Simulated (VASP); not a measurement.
# Zn in VASP: single point with r2SCAN

Aim: the single point of Zn with r2SCAN.

Everything below comes from runs of VASP 6.6.1. Logs are shortened: lines on timing, memory, paths and dates and some standing lists are left out, and cuts for length are marked.

### 1 The cell of the first run

The cell holds a single atom in a box, 1 atom: a = 14.000 Å, b = 14.400 Å, c = 14.800 Å, α = 90.00°, β = 90.00°, γ = 90.00°.

### 2 Single point, r2SCAN, collinear spin, zero start

POSCAR reads:

```
Zn
1.0
   14.0000000000      0.0000000000      0.0000000000
    0.0000000000     14.4000000000      0.0000000000
    0.0000000000      0.0000000000     14.8000000000
Zn
1
Direct
    0.5000000000      0.5000000000      0.5000000000
```

INCAR.step1 reads:

```
SYSTEM = Zn
PREC = Accurate ; ENCUT = 500
ISMEAR = -1 ; SIGMA = 0.01
LREAL = .False. ; LASPH = .True.
NELM = 200 ; ISPIN = 2
MAGMOM = 0.01 ; NBANDS = 16
ISYM = 0 ; GGA = PE
ALGO = Normal ; EDIFF = 1E-5
LWAVE = .True. ; LCHARG = .False.
GGA_COMPAT = .False.
```

INCAR.step2 reads:

```
SYSTEM = Zn
PREC = Accurate ; ENCUT = 500
EDIFF = 1E-6 ; ISMEAR = -1
SIGMA = 0.01 ; LREAL = .False.
LASPH = .True. ; NELM = 200
ALGO = Normal ; ISIF = 2
LWAVE = .False. ; LCHARG = .True.
ISPIN = 2 ; MAGMOM = 0.01
LORBIT = 11 ; METAGGA = R2SCAN
LMIXTAU = .True. ; LELF = .True.
LVHAR = .True. ; NBANDS = 16
ISYM = 0 ; ISTART = 1
GGA_COMPAT = .False.
```

KPOINTS reads:

```
Automatic mesh
0
Gamma
  1 1 1
  0 0 0
```

Potentials or basis: VASP PAW PBE potentials, release 64 (Zn).

Run with:

```
$ cat potpaw_PBE.64/Zn/POTCAR > POTCAR
$ cp INCAR.step1 INCAR
$ mpirun -np 8 vasp_gam > vasp.out
$ cp INCAR.step2 INCAR
$ mpirun -np 8 vasp_gam > vasp.out
```

OUTCAR:

```text
SYSTEM = Zn
   PREC = Accurate
   ENCUT = 500
   EDIFF = 1E-6
   ISMEAR = -1
   LREAL = .False.
   LASPH = .True.
   NELM = 200
   ISIF = 2
   ISPIN = 2
   LORBIT = 11
   METAGGA = R2SCAN
   ISYM = 0
   ISTART = 1

 ion  position               nearest neighbor table
   1  0.500  0.500  0.500-

IMPORTANT INFORMATION: All symmetrisations will be switched off!
NOSYMM: (Re-)initialisation of all symmetry stuff for point group C_1.

----------------------------------------------------------------------------------------

                                     Primitive cell

  volume of cell :    2983.6800

  direct lattice vectors                    reciprocal lattice vectors
    14.000000000  0.000000000  0.000000000     0.071428571  0.000000000  0.000000000
     0.000000000 14.400000000  0.000000000     0.000000000  0.069444444  0.000000000
     0.000000000  0.000000000 14.800000000     0.000000000  0.000000000  0.067567568

  length of vectors
    14.000000000 14.400000000 14.800000000     0.071428571  0.069444444  0.067567568

  position of ions in fractional coordinates (direct lattice)
     0.500000000  0.500000000  0.500000000

  ion indices of the primitive-cell ions
   primitive index   ion index
                 1           1

----------------------------------------------------------------------------------------

 KPOINTS: Automatic mesh

Automatic generation of k-mesh.
 Grid dimensions read from file:
 generate k-points for:    1    1    1

 Generating k-lattice:

  Cartesian coordinates                     Fractional coordinates (reciprocal lattice)
     0.071428571  0.000000000  0.000000000     1.000000000  0.000000000  0.000000000
     0.000000000  0.069444444  0.000000000     0.000000000  1.000000000  0.000000000
     0.000000000  0.000000000  0.067567568     0.000000000  0.000000000  1.000000000

  Length of vectors
     0.071428571  0.069444444  0.067567568

  Shift w.r.t. Gamma in fractional coordinates (k-lattice)
     0.000000000  0.000000000  0.000000000

 Subroutine IBZKPT returns following result:
 ===========================================

 Found      1 irreducible k-points:

 Following reciprocal coordinates:
            Coordinates               Weight
  0.000000  0.000000  0.000000      1.000000
   k-points           NKPTS =      1   k-points in BZ     NKDIM =      1   number of bands    NBANDS=     16
   number of dos      NEDOS =    301   number of ions     NIONS =      1
   total plane-waves  NPLWV = ******
   dimension x,y,z NGX =   108 NGY =  108 NGZ =  108
   dimension x,y,z NGXF=   216 NGYF=  216 NGZF=  216
   ions per type =               1
   NGX,Y,Z   is equivalent  to a cutoff of  12.82, 12.47, 12.13 a.u.
   NGXF,Y,Z  is equivalent  to a cutoff of  25.65, 24.94, 24.26 a.u.
 SYSTEM =  Zn
   PREC   = accura    normal or accurate (medium, high low for compatibility)
   ISTART =      1    job   : 0-new  1-cont  2-samecut
   ICHARG =      0    charge: 1-file 2-atom 10-const
   ISPIN  =      2    spin polarized calculation?
   LNONCOLLINEAR =      F non collinear calculations
   LSORBIT =      F    spin-orbit coupling
   LASPH  =      T    aspherical Exc in radial PAW
   ENCUT  =  500.0 eV  36.75 Ry    6.06 a.u.  25.53 26.25 26.98*2*pi/ulx,y,z
   NELM   =    200;   NELMIN=  2; NELMDL=  0     # of ELM steps
   EDIFF  = 0.1E-05   stopping-criterion for ELM
   LREAL  =      F    real-space projection
   EDIFFG = 0.1E-04   stopping-criterion for IOM
   NSW    =      0    number of steps for IOM
   IBRION =     -1    ionic relax: 0-MD 1-quasi-New 2-CG
   NFREE  =      0    steps in history (QN), initial steepest desc. (CG)
   ISIF   =      2    stress and relaxation
   ISYM   =      0    0-nonsym 1-usesym 2-fastsym
   POTIM  = 0.5000    time-step for ionic-motion
   TEBEG  =    0.0;   TEEND  =   0.0 temperature during run
   PSTRESS=    0.0 pullay stress
   NELECT =      12.0000    total number of electrons
   NUPDOWN=      -1.0000    fix difference up-down
   EMIN   =  10.00;   EMAX   =-10.00  energy-range for DOS
   EFERMI =   0.00;   METHOD = LEGACY
   ISMEAR =    -1;   SIGMA  =   0.01  broadening in eV -4-tet -1-fermi 0-gaus
   EFERMI_NEDOS =   21; number of points for ismear=-14 and -15
   IALGO  =     38    algorithm
   IMIX   =      4    mixing-type and parameters
     AMIX     =   0.40;   BMIX     =  1.00
     AMIX_MAG =   1.60;   BMIX_MAG =  1.00
  volume/ion in A,a.u.               =    2983.68     20134.87
  Fermi-wavevector in a.u.,A,eV,Ry     =   0.260346  0.491983  0.922205  0.067780
  Thomas-Fermi vector in A             =   1.088001
   LORBIT       =     11    0 simple, 1 ext, 2 COOP (PROOUT), +10 PAW based schemes
   METAGGA = R2SCAN    functional components
   LHFCALC =     F    Hartree Fock is set to
   AEXX    =    0.0000 exact exchange contribution
   IVDW    =     0    specifies the selected vdW correction
   LEPSILON=     F    determine dielectric tensor
   LRPA    =     F    only Hartree local field effects (RPA)
 spin polarized calculation
  energy-cutoff  :      500.00
  volume of cell :     2983.68
 maximum number of plane-waves:     37874
 NGX is ok and might be reduce to   108

 number of electron      11.9999994 magnetization      -0.0000000

 number of electron      11.9999994 magnetization       0.0000000

 Free energy of the ion-electron system (eV)
  ---------------------------------------------------
  ext. energy  EPLUGINS =         0.00000000
  ---------------------------------------------------
  free energy    TOTEN  =        -7.43745174 eV

  energy without entropy =       -7.43745174  energy(sigma->0) =       -7.43745174

 E-fermi :  -5.9414     XC(G=0):  -0.1893

 val. band max:       -6.1824207022   @ k =   0.0000   0.0000   0.0000
 cond. band min:      -0.7900287998   @ k =   0.0000   0.0000   0.0000
 fundamental gap:      5.3923919024
 Fermi energy:        -5.9413938967

 spin component 1

 k-point     1 :       0.0000    0.0000    0.0000
  band No.  band energies     occupation
      1     -10.4355      1.00000
      2     -10.4352      1.00000
      3     -10.4350      1.00000
      4     -10.4343      1.00000
      5     -10.4342      1.00000
      6      -6.1824      1.00000
      7      -0.7900      0.00000
      8      -0.7897      0.00000
      9      -0.7881      0.00000
     10       0.0391      0.00000
     11       0.7077      0.00000
     12       0.7507      0.00000
     13       0.7937      0.00000
     14       0.8318      0.00000
     15       0.8667      0.00000
     16       0.8735      0.00000
 Fermi energy:        -5.9413938967

 spin component 2

 k-point     1 :       0.0000    0.0000    0.0000
  band No.  band energies     occupation
      1     -10.4355      1.00000
      2     -10.4352      1.00000
      3     -10.4350      1.00000
      4     -10.4343      1.00000
      5     -10.4342      1.00000
      6      -6.1824      1.00000
      7      -0.7900      0.00000
      8      -0.7897      0.00000
      9      -0.7881      0.00000
     10       0.0390      0.00000
     11       0.7076      0.00000
     12       0.7506      0.00000
     13       0.7937      0.00000
     14       0.8318      0.00000
     15       0.8667      0.00000
     16       0.8734      0.00000

------------------------ aborting loop because EDIFF is reached ----------------------------------------

  FORCE on cell =-STRESS in cart. coord.  units (eV):
  Direction    XX          YY          ZZ          XY          YZ          ZX
  --------------------------------------------------------------------------------------
  -------------------------------------------------------------------------------------
  Total       -0.0067450     -0.0208588      0.0021932      0.0000055      0.0000102     -0.0000376
  in kB       -0.0036219     -0.0112008      0.0011777      0.0000029      0.0000055     -0.0000202
  external PRESSURE =      -0.0045483 kB  Pullay stress =       0.0000000 kB

 VOLUME and BASIS-vectors are now :
 -----------------------------------------------------------------------------
  energy-cutoff  :      500.00
  volume of cell :     2983.68
      direct lattice vectors                 reciprocal lattice vectors
    14.000000000  0.000000000  0.000000000     0.071428571  0.000000000  0.000000000
     0.000000000 14.400000000  0.000000000     0.000000000  0.069444444  0.000000000
     0.000000000  0.000000000 14.800000000     0.000000000  0.000000000  0.067567568

 POSITION                                       TOTAL-FORCE (eV/Angst)
 -----------------------------------------------------------------------------------
      7.00000      7.20000      7.40000         0.000003      0.000020     -0.000002
 -----------------------------------------------------------------------------------
    total drift:                                0.000003      0.000020     -0.000002

  FREE ENERGIE OF THE ION-ELECTRON SYSTEM (eV)
  ---------------------------------------------------
  free  energy   TOTEN  =        -7.4374517377 eV

  energy  without entropy=       -7.4374517376  energy(sigma->0) =       -7.43745174

 total charge

# of ion       s       p       d       tot
------------------------------------------
    1        0.882   0.000   9.746  10.629

 magnetization (x)

# of ion       s       p       d       tot
------------------------------------------
    1       -0.000  -0.000   0.000  -0.000
```

It took 2.8 min on 8 MPI ranks of Intel Xeon 6975P-C (Granite Rapids), shared host; peak memory 0.7 GiB.

Results:

- Free energy: -7.4375 eV
- Pressure: 0.0 GPa
- Band gap on the k mesh: 5.39 eV
- Net moment: 0.00 μB per cell
- Valence electrons inside the program's atomic spheres: Zn 10.63

Caveat: the PAW data sets were made with another functional, which shifts forces and pressure a little.
